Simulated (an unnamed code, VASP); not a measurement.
**WSe2: VASP beside the unnamed code**

File POSCAR:

```
WSe2
1.0
    3.2812780424      0.0000000000      0.0000000000
   -1.6406390212      2.8416701416      0.0000000000
    0.0000000000      0.0000000000     31.2377754424
W Se
1 2
Direct
    0.3333333333      0.6666666667      0.2881127056
    0.6666666667      0.3333333333      0.3416588454
    0.6666666667      0.3333333333      0.2345665658
```

The input INCAR.step1:

```
SYSTEM = WSe2
  PREC = Accurate
  ENCUT = 520
  ISMEAR = 0
  SIGMA = 0.01
  LREAL = .False.
  LASPH = .True.
  NELM = 100
  LDIPOL = .True.
  IDIPOL = 3
  DIPOL = 0.5 0.5 0.288
  NBANDS = 20
  GGA = PE
  ALGO = Normal
  EDIFF = 1E-4
  LWAVE = .True.
  LCHARG = .False.
```

Contents of INCAR.step2:

```
SYSTEM = WSe2
  PREC = Accurate
  ENCUT = 520
  EDIFF = 1E-6
  ISMEAR = 0
  SIGMA = 0.01
  LREAL = .False.
  LASPH = .True.
  NELM = 100
  ALGO = Normal
  ISIF = 2
  LWAVE = .False.
  LCHARG = .True.
  LDIPOL = .True.
  IDIPOL = 3
  DIPOL = 0.5 0.5 0.288
  METAGGA = R2SCAN
  LMIXTAU = .True.
  LELF = .True.
  LVHAR = .True.
  LVACPOTAV = .True.
  NBANDS = 20
  ISTART = 1
```

KPOINTS

```
regular mesh
0
Gamma
  12 12 1
  0 0 0
```

Input for the unnamed code:

```yaml
crystal:
  lattice:
    - [3.2812780424, 0.0, 0.0]
    - [-1.6406390212, 2.8416701416, 0.0]
    - [0.0, 0.0, 31.2377754424]
  atoms:
    - { symbol: W, position: [0.3333333333, 0.6666666667, 0.2881127056] }
    - { symbol: Se, position: [0.6666666667, 0.3333333333, 0.3416588454] }
    - { symbol: Se, position: [0.6666666667, 0.3333333333, 0.2345665658] }
  periodic: [true, true, false]
kpoints:
  mp_grid: { grid: [12, 12, 1] }
  band_path:
    path: [[0.0, 0.0, 0.0], [0.5, 0.0, 0.0], [0.3333333333, 0.3333333333, 0.0]]
    npoints: 1
hamiltonian:
  xc: r2scan
scf:
  occupations: { method: fixed }
  n_extra_bands: 4
output:
  forces: true
  stress: true
  eigenvalues: true
```

Change from the starting cell: hydrostatic strain -1.0%.

Alike in both runs: task single point; functional r2SCAN; k mesh 12 × 12 × 1; no spin polarisation.

```csv
,VASP,unnamed code
version,VASP 6.6.1,unnamed code
potentials or method,"VASP PAW PBE potentials, release 64 (W_sv, Se)","plane waves, PAW"
plane-wave cutoff (eV),520,500
occupations,"gaussian, width 0.01 eV",fixed
valence electrons in the cell,26,46
```

```csv
,VASP,unnamed code,unnamed code less VASP
gap on the k mesh at the Fermi level (eV),1.78,1.78,+0.002
rms of the force components (eV/Å),0.024,0.001,-0.0222
```

VASP's potentials were made for PBE, not for r2SCAN. Atom by atom the forces differ by 0.022 eV/Å (rms over components). VASP's potentials hold 26 valence electrons a cell and the unnamed code's 46, so a difference there can come from the potentials and not from the codes.

Spin-orbit coupling is off throughout.

How long it took:

|  | VASP | unnamed code |
| --- | --- | --- |
| wall time | not given | 13 s |
| run on | 1 core | 2 threads |
| processor | Intel Xeon 6975P-C (Granite Rapids) | AMD EPYC 7R13 (Zen 3) |
| launch command | `mpirun -np 1 vasp_std > vasp.out` | `dft run input.yaml --threads 2 --pin off --max-ram 20275MiB --backend cpu --events-out ev --progress --plain --runs-dir out` |

Each time is that of a single run on a shared host, so it is rough. A time includes anything else that the run computed. The unnamed code was a development build. These times show the scale of the cost.
